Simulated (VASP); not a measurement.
SiO2, 12 atoms in the cell. It takes space group P4_12_12 (No. 92, tetragonal). The conventional cell has a = 5.029 Å, b = 5.029 Å, c = 7.013 Å, α = 90.00°, β = 90.00°, γ = 90.00°. Within 2.2 Å of Si (site symmetry 2) lie 4 O at 1.62 Å. Within 2.2 Å of O (site symmetry 1) lie 2 Si at 1.62 Å. 

```yaml
Program: VASP 6.6.1
Task: single point
Functional: PBEsol
Potentials_or_basis: VASP PAW PBE potentials, release 64 (Si, O)
Cutoff: 520 eV
k_mesh: 6 × 6 × 4
Occupations: fermi-dirac, width 0.1 eV
Spin: no spin polarisation
Dipole_correction: no
Further_INCAR_settings: ALGO = Normal; EDIFF = 1e-07; NBANDS = 44
```

Potentials or basis: VASP PAW PBE potentials, release 64 (Si, O).

Run with:

```sh
$ cat potpaw_PBE.64/Si/POTCAR potpaw_PBE.64/O/POTCAR > POTCAR
$ mpirun -np 1 vasp_std > vasp.out
```

Hardware: 1 thread of Intel(R) Xeon(R) Platinum 8375C CPU @ 2.90GHz (Ice Lake), on a shared host.

**Question.** Estimate the wall time of this run.

**Answer.** Run time: 3.3 min on 1 thread of Intel(R) Xeon(R) Platinum 8375C CPU @ 2.90GHz (Ice Lake), with other jobs on the host, peak memory 0.37 GiB. Counts: scf iterations 15, k points 30.
